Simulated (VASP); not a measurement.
Wanted: the native input for a VASP 6.6.1 run.

```
Task                   : single point
Functional             : PBE
Potentials or basis    : VASP PAW PBE potentials, release 64 (K_sv, Cl)
Cutoff                 : 500 eV
k mesh                 : 10 × 10 × 10
Occupations            : gaussian, width 0.05 eV
Spin                   : no spin polarisation
Dipole correction      : no
Further INCAR settings : ALGO = Normal; EDIFF = 1e-06; NBANDS = 15
```

The structure of KCl lies in POSCAR:

```
KCl
1.0
    0.0000000000      3.1907444516      3.1907444516
    3.1907444516      0.0000000000      3.1907444516
    3.1907444516      3.1907444516      0.0000000000
K Cl
1 1
Direct
    0.0000000000      0.0000000000      0.0000000000
    0.5000000000      0.5000000000      0.5000000000
```

The input as run:

INCAR

```
PREC = Accurate ; ENCUT = 500
EDIFF = 1E-6 ; ISMEAR = 0
SIGMA = 0.05 ; LREAL = False
LASPH = True ; NELM = 120
ALGO = Normal ; ISIF = 2
LWAVE = False ; LCHARG = False
GGA = PE ; NBANDS = 15
GGA_COMPAT = False
```

KPOINTS

```
regular mesh
0
Gamma
  10 10 10
```

Potentials or basis: VASP PAW PBE potentials, release 64 (K_sv, Cl).

The run is started by

```console
$ cat potpaw_PBE.64/K_sv/POTCAR potpaw_PBE.64/Cl/POTCAR > POTCAR
$ mpirun -np 1 vasp_std > vasp.out
```

It gave:

The pressure is 0.0 GPa and the band gap on the k mesh is 5.04 eV.

It took 48 s on 1 thread of Intel(R) Xeon(R) Processor (Emerald Rapids) (shared host), peak memory 0.22 GiB.
